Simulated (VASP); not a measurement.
# ZnS (F-43m) in VASP: single point with LDA

Aim: the single point of ZnS with LDA.

Everything below comes from runs of VASP 6.6.1. Logs are shortened: lines on timing, memory, paths and dates and some standing lists are left out, and cuts for length are marked.

### 1 The cell of the first run

The structure is cubic, space group F-43m (No. 216). The conventional cell has a = 5.297 Å, b = 5.297 Å, c = 5.297 Å, α = 90.00°, β = 90.00°, γ = 90.00°. Zn (site symmetry -43m) has 4 S at 2.29 Å within 3.0 Å. Within 3.0 Å of S (site symmetry -43m) lie 4 Zn at 2.29 Å.

### 2 Single point, LDA

INCAR

```
PREC     = Accurate       # precision mode
ENCUT    = 500            # plane-wave cutoff, eV
EDIFF    = 1E-6           # SCF threshold, eV
ISMEAR   = 0              # smearing method
SIGMA    = 0.02           # smearing width, eV
LREAL    = F              # projectors in reciprocal space
LASPH    = T              # aspherical terms in the spheres
NELM     = 120            # most SCF steps
ALGO     = Normal         # electronic algorithm
ISIF     = 2              # what is computed and relaxed
LWAVE    = F              # write WAVECAR
LCHARG   = F              # write CHGCAR
NBANDS   = 16             # bands
GGA_COMPAT= F
```

KPOINTS

```
regular mesh
0
Gamma
  10 10 10
```

POSCAR

```
ZnS
1.0
    0.0000000000      2.6483808226      2.6483808226
    2.6483808226      0.0000000000      2.6483808226
    2.6483808226      2.6483808226      0.0000000000
Zn S
1 1
Direct
    0.0000000000      0.0000000000      0.0000000000
    0.7500000000      0.7500000000      0.7500000000
```

Potentials or basis: VASP PAW LDA potentials, release 64 (Zn, S).

The run is started by

```sh
$ cat potpaw_LDA.64/Zn/POTCAR potpaw_LDA.64/S/POTCAR > POTCAR
$ mpirun -np 1 vasp_std > vasp.out
```

OUTCAR:

```text
PREC = Accurate
   ENCUT = 500
   EDIFF = 1E-6
   ISMEAR = 0
   LREAL = F
   LASPH = T
   NELM = 120
   ISIF = 2

 ion  position               nearest neighbor table
   1  0.000  0.000  0.000-   2 2.29   2 2.29   2 2.29   2 2.29
   2  0.750  0.750  0.750-   1 2.29   1 2.29   1 2.29   1 2.29

  LATTYP: Found a face centered cubic cell.
 ALAT       =     5.2967616452

  Lattice vectors:

 A1 = (   0.0000000000,   2.6483808226,   2.6483808226)
 A2 = (   2.6483808226,   0.0000000000,   2.6483808226)
 A3 = (   2.6483808226,   2.6483808226,   0.0000000000)

Analysis of symmetry for initial positions (statically):
=====================================================================
 Subroutine PRICEL returns:
 Original cell was already a primitive cell.

 Routine SETGRP: Setting up the symmetry group for a
 face centered cubic supercell.

 Subroutine GETGRP returns: Found 24 space group operations
 (whereof 24 operations were pure point group operations)
 out of a pool of 48 trial point group operations.

The static configuration has the point symmetry T_d .

Analysis of symmetry for dynamics (positions and initial velocities):
=====================================================================
 Subroutine PRICEL returns:
 Original cell was already a primitive cell.

 Routine SETGRP: Setting up the symmetry group for a
 face centered cubic supercell.

 Subroutine GETGRP returns: Found 24 space group operations
 (whereof 24 operations were pure point group operations)
 out of a pool of 48 trial point group operations.

The dynamic configuration has the point symmetry T_d .

 Subroutine INISYM returns: Found 24 space group operations
 (whereof 24 operations are pure point group operations),
 and found     1 'primitive' translations

----------------------------------------------------------------------------------------

                                     Primitive cell

  volume of cell :      37.1511

  direct lattice vectors                    reciprocal lattice vectors
     0.000000000  2.648380823  2.648380823    -0.188794601  0.188794601  0.188794601
     2.648380823  0.000000000  2.648380823     0.188794601 -0.188794601  0.188794601
     2.648380823  2.648380823  0.000000000     0.188794601  0.188794601 -0.188794601

  length of vectors
     3.745376078  3.745376078  3.745376078     0.327001841  0.327001841  0.327001841

  position of ions in fractional coordinates (direct lattice)
     0.000000000  0.000000000  0.000000000
     0.750000000  0.750000000  0.750000000

  ion indices of the primitive-cell ions
   primitive index   ion index
                 1           1
                 2           2

----------------------------------------------------------------------------------------

 KPOINTS: regular mesh

Automatic generation of k-mesh.
 Grid dimensions read from file:
 generate k-points for:   10   10   10

 Generating k-lattice:

  Cartesian coordinates                     Fractional coordinates (reciprocal lattice)
    -0.018879460  0.018879460  0.018879460     0.100000000  0.000000000  0.000000000
     0.018879460 -0.018879460  0.018879460     0.000000000  0.100000000  0.000000000
     0.018879460  0.018879460 -0.018879460     0.000000000  0.000000000  0.100000000

  Length of vectors
     0.032700184  0.032700184  0.032700184

  Shift w.r.t. Gamma in fractional coordinates (k-lattice)
     0.000000000  0.000000000  0.000000000

 Subroutine IBZKPT returns following result:
 ===========================================

 Found     47 irreducible k-points:

 Following reciprocal coordinates:
            Coordinates               Weight
  0.000000  0.000000  0.000000      1.000000
  0.100000  0.000000  0.000000      8.000000
  0.200000  0.000000  0.000000      8.000000
  0.300000  0.000000  0.000000      8.000000
  0.400000  0.000000  0.000000      8.000000
  0.500000  0.000000  0.000000      4.000000
[... 16 lines left out ...]
  0.300000  0.300000  0.000000      6.000000
  0.400000  0.300000  0.000000     24.000000
 [... further k-points ...]
   k-points           NKPTS =     47   k-points in BZ     NKDIM =     47   number of bands    NBANDS=     16
   number of dos      NEDOS =    301   number of ions     NIONS =      2
   total plane-waves  NPLWV =  21952
   dimension x,y,z NGX =    28 NGY =   28 NGZ =   28
   dimension x,y,z NGXF=    56 NGYF=   56 NGZF=   56
   ions per type =               1   1
   NGX,Y,Z   is equivalent  to a cutoff of  12.43, 12.43, 12.43 a.u.
   NGXF,Y,Z  is equivalent  to a cutoff of  24.86, 24.86, 24.86 a.u.
 SYSTEM =  unknown system
   PREC   = accura    normal or accurate (medium, high low for compatibility)
   ISTART =      0    job   : 0-new  1-cont  2-samecut
   ICHARG =      2    charge: 1-file 2-atom 10-const
   ISPIN  =      1    spin polarized calculation?
   LNONCOLLINEAR =      F non collinear calculations
   LSORBIT =      F    spin-orbit coupling
   LASPH  =      T    aspherical Exc in radial PAW
   ENCUT  =  500.0 eV  36.75 Ry    6.06 a.u.   6.83  6.83  6.83*2*pi/ulx,y,z
   NELM   =    120;   NELMIN=  2; NELMDL= -5     # of ELM steps
   EDIFF  = 0.1E-05   stopping-criterion for ELM
   LREAL  =      F    real-space projection
   EDIFFG = 0.1E-04   stopping-criterion for IOM
   NSW    =      0    number of steps for IOM
   IBRION =     -1    ionic relax: 0-MD 1-quasi-New 2-CG
   NFREE  =      0    steps in history (QN), initial steepest desc. (CG)
   ISIF   =      2    stress and relaxation
   ISYM   =      2    0-nonsym 1-usesym 2-fastsym
   POTIM  = 0.5000    time-step for ionic-motion
   TEBEG  =    0.0;   TEEND  =   0.0 temperature during run
   PSTRESS=    0.0 pullay stress
   NELECT =      18.0000    total number of electrons
   NUPDOWN=      -1.0000    fix difference up-down
   EMIN   =  10.00;   EMAX   =-10.00  energy-range for DOS
   EFERMI =   0.00;   METHOD = LEGACY
   ISMEAR =     0;   SIGMA  =   0.02  broadening in eV -4-tet -1-fermi 0-gaus
   EFERMI_NEDOS =   21; number of points for ismear=-14 and -15
   IALGO  =     38    algorithm
   IMIX   =      4    mixing-type and parameters
     AMIX     =   0.40;   BMIX     =  1.00
     AMIX_MAG =   1.60;   BMIX_MAG =  1.00
  volume/ion in A,a.u.               =      18.58       125.35
  Fermi-wavevector in a.u.,A,eV,Ry     =   1.285805  2.429820 22.494450  1.653295
  Thomas-Fermi vector in A             =   2.417918
   LORBIT       =      0    0 simple, 1 ext, 2 COOP (PROOUT), +10 PAW based schemes
   GGA     = CA    functional components
   LHFCALC =     F    Hartree Fock is set to
   AEXX    =    0.0000 exact exchange contribution
   IVDW    =     0    specifies the selected vdW correction
   LEPSILON=     F    determine dielectric tensor
   LRPA    =     F    only Hartree local field effects (RPA)
 non-spin polarized calculation
 Gauss-broadening in eV      SIGMA  =   0.02
  energy-cutoff  :      500.00
  volume of cell :       37.15
 maximum number of plane-waves:       960
   NGX = 13   NGY = 13   NGZ = 13

 number of electron      18.0000014 magnetization

 Free energy of the ion-electron system (eV)
  ---------------------------------------------------
  ext. energy  EPLUGINS =         0.00000000
  ---------------------------------------------------
  free energy    TOTEN  =        -8.20775688 eV

  energy without entropy =       -8.20775688  energy(sigma->0) =       -8.20775688

 E-fermi :   2.6422     XC(G=0): -10.3165

 val. band max:        2.5135537920   @ k =   0.0000   0.0000   0.0000
 cond. band min:       4.6738757445   @ k =   0.0000   0.0000   0.0000
 fundamental gap:      2.1603219525
 Fermi energy:         2.6421527478

 k-point     1 :       0.0000    0.0000    0.0000
  band No.  band energies     occupation
      1     -11.0342      2.00000
      2      -4.2431      2.00000
      3      -4.2431      2.00000
      4      -4.2431      2.00000
      5      -3.6899      2.00000
      6      -3.6899      2.00000
[... 8 lines left out ...]
     15      14.3398      0.00000
     16      14.3734      0.00000

 k-point     2 :       0.1000    0.0000    0.0000
  band No.  band energies     occupation
      1     -10.9488      2.00000
      2      -4.2464      2.00000
      3      -4.2277      2.00000
      4      -4.2277      2.00000
      5      -3.6915      2.00000
      6      -3.6915      2.00000
[... 8 lines left out ...]
     15      13.8384      0.00000
     16      14.9741      0.00000

 k-point     3 :       0.2000    0.0000    0.0000
  band No.  band energies     occupation
      1     -10.7117      2.00000
      2      -4.2365      2.00000
      3      -4.1898      2.00000
      4      -4.1898      2.00000
      5      -3.6918      2.00000
      6      -3.6918      2.00000
[... 8 lines left out ...]
     15      13.3795      0.00000
     16      14.9248      0.00000

 k-point     4 :       0.3000    0.0000    0.0000
  band No.  band energies     occupation
      1     -10.3865      2.00000
      2      -4.1549      2.00000
      3      -4.1497      2.00000
      4      -4.1497      2.00000
      5      -3.6824      2.00000
      6      -3.6824      2.00000
[... 8 lines left out ...]
     15      13.7763      0.00000
     16      14.3415      0.00000
[... 324 lines left out ...]
 k-point    22 :      -0.2000    0.2000    0.0000
  band No.  band energies     occupation
      1     -10.2765      2.00000
      2      -4.1535      2.00000
      3      -4.1211      2.00000
      4      -4.1168      2.00000
      5      -3.7164      2.00000
      6      -3.6465      2.00000
[... 8 lines left out ...]
     15      15.5101      0.00000
     16      17.2169      0.00000

 k-point    23 :       0.3000    0.3000    0.0000
  band No.  band energies     occupation
      1     -10.1687      2.00000
      2      -4.3279      2.00000
      3      -4.0206      2.00000
      4      -4.0206      2.00000
      5      -3.7303      2.00000
      6      -3.6325      2.00000
[... 8 lines left out ...]
     15      15.4424      0.00000
     16      19.4169      0.00000

 k-point    24 :       0.4000    0.3000    0.0000
  band No.  band energies     occupation
      1      -9.9340      2.00000
      2      -4.2955      2.00000
      3      -3.9703      2.00000
      4      -3.9629      2.00000
      5      -3.6683      2.00000
      6      -3.6236      2.00000
[... 8 lines left out ...]
     15      16.0170      0.00000
     16      18.6392      0.00000

 [... further k-points ...]

------------------------ aborting loop because EDIFF is reached ----------------------------------------

  FORCE on cell =-STRESS in cart. coord.  units (eV):
  Direction    XX          YY          ZZ          XY          YZ          ZX
  --------------------------------------------------------------------------------------
  -------------------------------------------------------------------------------------
  Total        0.0520702      0.0520702      0.0520702      0.0000000      0.0000000      0.0000000
  in kB        2.2455813      2.2455813      2.2455813      0.0000000      0.0000000      0.0000000
  external PRESSURE =       2.2455813 kB  Pullay stress =       0.0000000 kB

 VOLUME and BASIS-vectors are now :
 -----------------------------------------------------------------------------
  energy-cutoff  :      500.00
  volume of cell :       37.15
      direct lattice vectors                 reciprocal lattice vectors
     0.000000000  2.648380823  2.648380823    -0.188794601  0.188794601  0.188794601
     2.648380823  0.000000000  2.648380823     0.188794601 -0.188794601  0.188794601
     2.648380823  2.648380823  0.000000000     0.188794601  0.188794601 -0.188794601

 POSITION                                       TOTAL-FORCE (eV/Angst)
 -----------------------------------------------------------------------------------
      0.00000      0.00000      0.00000         0.000000      0.000000     -0.000000
      3.97257      3.97257      3.97257        -0.000000     -0.000000      0.000000
 -----------------------------------------------------------------------------------
    total drift:                               -0.000001     -0.000001     -0.000001

  FREE ENERGIE OF THE ION-ELECTRON SYSTEM (eV)
  ---------------------------------------------------
  free  energy   TOTEN  =        -8.2077568809 eV

  energy  without entropy=       -8.2077568809  energy(sigma->0) =       -8.20775688
```

Wall time 24 s (1 thread of Intel Xeon 8481C, shared host); peak memory 0.15 GiB.

Results:

* Free energy: -8.2078 eV
* Pressure: 0.2 GPa
* Band gap on the k mesh: 2.16 eV

Levels at points of the mesh, in eV from the valence-band top:
| k point | band 6 | band 7 | band 8 | band 9 | band 10 | band 11 | band 12 | band 13 |
| --- | --- | --- | --- | --- | --- | --- | --- | --- |
| (0.00, 0.00, 0.00) | -6.20 | 0.00 | 0.00 | 0.00 | 2.16 | 6.21 | 6.21 | 6.21 |
| (0.50, 0.00, 0.00) | -5.98 | -5.78 | -0.97 | -0.97 | 3.23 | 6.76 | 6.76 | 8.85 |
| (0.50, 0.50, 0.00) | -5.96 | -4.91 | -2.47 | -2.47 | 3.06 | 3.89 | 11.16 | 12.20 |
